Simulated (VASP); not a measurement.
TiO: single point with PBEsol

TiO:

```
CELL_PARAMETERS angstrom
0.00000 2.28977 2.28977
2.28977 0.00000 2.28977
2.28977 2.28977 0.00000
ATOMIC_POSITIONS crystal
Ti 0.00000 0.00000 0.00000
O 0.25000 0.25000 0.25000
```

```yaml
Program: VASP 6.6.1
Task: single point
Functional: PBEsol
Potentials_or_basis: VASP PAW PBE potentials, release 64 (Ti_sv, O)
Cutoff: 600 eV
k_mesh: 16 × 16 × 16
Occupations: gaussian, width 0.1 eV
Spin: no spin polarisation
Dipole_correction: no
Further_INCAR_settings: ALGO = Normal; EDIFF = 1e-06; NBANDS = 16
```

The pressure is 0.6 GPa. The band gap on the k mesh is zero (bands 9 and 10 overlap by 0.57 eV).

Levels at points of the mesh, in eV from the Fermi level:
| k point | band 7 | band 8 | band 9 | band 10 | band 11 | band 12 |
| --- | --- | --- | --- | --- | --- | --- |
| (0.00, 0.00, 0.00) | -7.41 | -7.41 | -1.21 | 0.48 | 0.48 | 3.39 |
| (0.50, 0.00, 0.00) | -7.00 | -7.00 | 0.06 | 0.75 | 0.75 | 2.46 |
| (0.50, 0.50, 0.00) | -6.37 | -6.37 | -1.65 | 0.54 | 1.38 | 1.95 |

Run time: 91 s on 1 thread of Intel Xeon 8481C (shared host), peak memory 0.21 GiB.

Caveat: the PAW data sets were made with another functional, which shifts forces and pressure a little; semilocal functionals often make such compounds metallic where correlation or magnetic order opens a gap, which also shifts bond lengths.
